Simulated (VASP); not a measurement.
Runs of VASP 6.6.1 on Re. The structure is that of space group R-3m (No. 166), or close to it. The cells are those of the table. 

```csv
task,potentials or basis,cell,cutoff (eV),gap on the mesh (eV),pressure (GPa),largest force (eV/Å)
single point,"VASP PAW PBE potentials, release 64 (Re)","a = 6.879 Å, angles 22.7°, 3 atoms",520,none,9.9,0.10
electric field gradients,"VASP PAW PBE potentials, release 64 (Re)","a = 6.879 Å, angles 22.7°, 3 atoms",520,none,9.9,0.09
single point,"VASP PAW PBE potentials, release 64 (Re)","a = 6.890 Å, angles 23.4°, 3 atoms",520,none,(a),0.01
single point,"VASP PAW PBE potentials, release 64 (Re)","a = 6.898 Å, angles 23.9°, 3 atoms",520,none,-25.4,0.05
electric field gradients,"VASP PAW PBE potentials, release 64 (Re_sv_GW)","a = 6.840 Å, angles 23.2°, 3 atoms",410,none,-0.5,0.03
```

Alike in all rows: level PBEsol; no spin polarisation; k mesh 15 × 15 × 15; smearing fermi-dirac 0.05 eV.

Question: Fill in the values left out.

Answer: (a) -13.6.

Caveats: the PAW data sets were made with another functional, which shifts forces and pressure a little; spin-orbit coupling is left out, which moves the levels of the heavy elements; the stress differs along the axes, from 3 to 14 GPa (at least some runs); the cell stands under tension (at least some runs); the stress differs along the axes, from -29 to -19 GPa (at least some runs).

A k mesh can miss the band edges, and the runs leave out spin-orbit coupling on Re.

A gap of «none» marks levels without a gap at the run's occupations.

The runs don't all hold the same shells in valence.

Run times: 5 timed runs behind this (inputs of 3 atoms) took 15 to 25 min of wall time each (median 16 min), on one MPI rank of Intel Xeon 6975P-C (Granite Rapids). Launch command: `mpirun -np 1 vasp_std > vasp.out`. The hosts were shared, so the times are rough.
